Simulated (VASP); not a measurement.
A run of VASP 6.6.1:

INCAR

```
ALGO = Normal
DIPOL = 0.5 0.5 0.416
EDIFF = 1E-6
ENCUT = 520
GGA = PE
IDIPOL = 3
ISIF = 2
ISMEAR = 0
IVDW = 12
LASPH = T
LCHARG = F
LDIPOL = T
LREAL = F
LWAVE = F
NBANDS = 35
NELM = 60
PREC = Accurate
SIGMA = 0.05
```

File KPOINTS:

```
k-points
0
Gamma
  9 9 1
```

Contents of POSCAR:

```
Te2Mo
1.0
    3.5038818256      0.0000000000      0.0000000000
   -1.7519409128      3.0344506729      0.0000000000
    0.0000000000      0.0000000000     24.7677191314
Te Mo
4 2
Direct
    0.3333333333      0.6666666667      0.1816881069
    0.3333333333      0.6666666667      0.3284056769
    0.3333333333      0.6666666667      0.5032300108
    0.3333333333      0.6666666667      0.6499475808
    0.6666666667      0.3333333333      0.2550468919
    0.0000000000      1.0000000000      0.5765887958
```

Potentials or basis: VASP PAW PBE potentials, release 64 (Te, Mo_sv).

Launch:

```sh
$ cat potpaw_PBE.64/Te/POTCAR potpaw_PBE.64/Mo_sv/POTCAR > POTCAR
$ mpirun -np 1 vasp_std > vasp.out
```

Hardware: 1 thread of Intel(R) Xeon(R) Platinum 8259CL CPU @ 2.50GHz (Skylake/Cascade Lake), with other jobs on the host.

Estimate the wall time of this run.

It took 3.4 min on 1 thread of Intel(R) Xeon(R) Platinum 8259CL CPU @ 2.50GHz (Skylake/Cascade Lake) (shared host), peak memory 0.41 GiB. Counts: scf iterations 23, k points 12.
